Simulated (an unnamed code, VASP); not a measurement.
# One calculation of Ga, two programs

The input INCAR:

```
ALGO = Normal
EDIFF = 1E-8
ENCUT = 520
GGA = PS
ISIF = 2
ISMEAR = -1
LASPH = T
LCHARG = F
LEFG = T
LREAL = F
LWAVE = F
NBANDS = 20
NELM = 80
PREC = Accurate
SIGMA = 0.03
```

Contents of KPOINTS:

```
k-points
0
Gamma
  14 14 11
```

File POSCAR:

```
Ga
1.0
    1.3783745474     -4.0130333442      0.0000000000
    1.3783745474      4.0130333442      0.0000000000
   -0.1170571877      0.0000000000      3.3187930272
Ga
2
Direct
    0.8690000000      0.1310000000      0.2500000000
    0.1310000000      0.8690000000      0.7500000000
```

Input for the unnamed code:

```yaml
crystal:
  lattice:
    - [1.3783745474, -4.0130333442, 0.0]
    - [1.3783745474, 4.0130333442, 0.0]
    - [-0.1170571877, 0.0, 3.3187930272]
  atoms:
    - { symbol: Ga, position: [0.869, 0.131, 0.25] }
    - { symbol: Ga, position: [0.131, 0.869, 0.75] }
kpoints:
  mp_grid: { grid: [14, 14, 11] }
scf:
  occupations: { method: fermi_dirac, width: 0.03 }
hamiltonian:
  xc: pbesol
  pseudopotentials: { kind: all_electron, datasets: crystal }
output:
  forces: true
  stress: true
  eigenvalues: true
  efg: { contact_densities: true }
```

Change from the starting cell: volume scaled by 0.99, crystal datasets.

Alike in both runs: task electric field gradients; functional PBEsol; k mesh 14 × 14 × 11; occupations fermi-dirac, width 0.03 eV; no spin polarisation.

|  | VASP | unnamed code |
| --- | --- | --- |
| version | VASP 6.6.1 | unnamed code |
| potentials or method | VASP PAW PBE potentials, release 64 (Ga_d), cutoff 520 eV | all-electron PAW with datasets made for the crystal, scalar-relativistic |

VASP gave:

```
pressure (GPa)                                                : -1.3
traceless stress, the component that is largest in VASP (GPa) : -0.11
rms of the force components (eV/Å)                            : 0.108
size of Vzz on the site where it differs most (V/Å²)          : 25.0
```

Which values does the unnamed code return?

Pressure (GPa): -1.3; traceless stress, the component that is largest in VASP (GPa): -0.11; rms of the force components (eV/Å): 0.108; size of Vzz on the site where it differs most (V/Å²): 26.7.

VASP's potentials were made for PBE, not for PBEsol. Atom by atom the forces differ by 0.000 eV/Å (rms over components). The unnamed code ran all-electron here, and VASP with PAW potentials.

Cost of the runs:

|  | unnamed code | VASP |
| --- | --- | --- |
| wall time | 46 s | not given |
| run on | 1 thread | 1 core |
| processor | Arm Neoverse V2 | Intel Xeon 8481C |
| launch command | `dft run input.yaml --threads 1 --pin off --max-ram 3072MiB --backend cpu --events-out ev --progress --plain --runs-dir out` | `mpirun -np 1 vasp_std > vasp.out` |

Each time is that of a single run on a shared host, so it is rough. A time includes anything else that the run computed. The unnamed code was a development build. These times show the scale of the cost.
